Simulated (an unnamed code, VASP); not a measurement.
Two plane-wave programs on Sc

```
CELL_PARAMETERS angstrom
3.22691 0.00000 0.00000
-1.61345 2.79458 0.00000
0.00000 0.00000 5.00943
ATOMIC_POSITIONS crystal
Sc 0.33333 0.66667 0.25000
Sc 0.66667 0.33333 0.75000
```

Alike in both runs: task single point; functional LDA; k mesh 11 × 11 × 6; no spin polarisation.

```csv
,VASP,unnamed code
version,VASP 6.6.1,unnamed code
potentials or method,"VASP PAW LDA potentials, release 64 (Sc_sv), cutoff 500 eV","plane waves (420 eV) with PAW, scalar-relativistic"
occupations,"methfessel-paxton of order 1, width 0.01 eV","cold, width 0.01 eV"
valence electrons in the cell,22,22
```

```csv
,VASP,unnamed code,unnamed code less VASP
pressure (GPa),-0.2,-0.2,-0.07
```

LDA's correlation is that of Perdew and Zunger in VASP and of Perdew and Wang (1992) in the unnamed code.

Run times:

|  | VASP | unnamed code |
| --- | --- | --- |
| wall time | not given | 0.82 s |
| run on | 1 core | 2 threads |
| processor | Intel Xeon 6975P-C (Granite Rapids) | Arm Neoverse V2 |
| launch command | `mpirun -np 1 vasp_std > vasp.out` | `dft run input.yaml --threads 2 --pin off --max-ram 5120MiB --backend cpu --events-out ev --progress --plain --runs-dir out` |

Each run was timed once on a shared host, so it is rough. A time includes anything else that the run computed. The unnamed code was a development build.
